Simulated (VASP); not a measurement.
**WSeS: single point with PBE+D3(BJ)**

System: WSeS, a slab with vacuum.

```xyz
3
Lattice="3.2640 0.0000 0.0000 -1.6320 2.8267 0.0000 0.0000 0.0000 32.0000" Properties=species:S:1:pos:R:3 pbc="T T T"
W     0.0000    0.0000   16.0586
S     0.0000    1.8845   17.6012
Se    0.0000    1.8845   14.3402
```

```yaml
Program: VASP 6.6.1
Task: single point
Functional: PBE
Dispersion: D3(BJ)
Potentials_or_basis: VASP PAW PBE potentials, release 64 (W_sv, S, Se)
Cutoff: 400 eV
k_mesh: 12 × 12 × 1
Occupations: gaussian, width 0.02 eV
Spin: no spin polarisation
Dipole_correction: yes
Further_INCAR_settings: ALGO = Normal; EDIFF = 1e-06; NBANDS = 20; NELMDL = -8
```

```yaml
Largest_force: 0.272 eV/Å
Band_gap_on_the_k_mesh: 1.67 eV
Dispersion_energy_per_atom: -0.315 eV
```

Forces in eV/Å, atoms in the order of the input:
```
W    0.000  0.000  0.038
S    0.000  0.000 -0.272
Se   0.000  0.000  0.234
```

Levels at points of the mesh, in eV from the valence-band top:
```csv
k point,band 10,band 11,band 12,band 13,band 14,band 15,band 16,band 17
"(0.00, 0.00, 0.00)",-2.19,-1.27,-1.27,-0.06,2.86,2.86,3.09,3.09
"(0.50, 0.00, 0.00)",-3.16,-2.11,-1.04,-0.89,2.57,2.91,3.78,4.48
```

It took 2.8 min on 1 thread of Intel(R) Xeon(R) Processor (Emerald Rapids), with other jobs on the host, peak memory 0.38 GiB.

Caveat: spin-orbit coupling is left out, which moves the levels of the heavy elements.
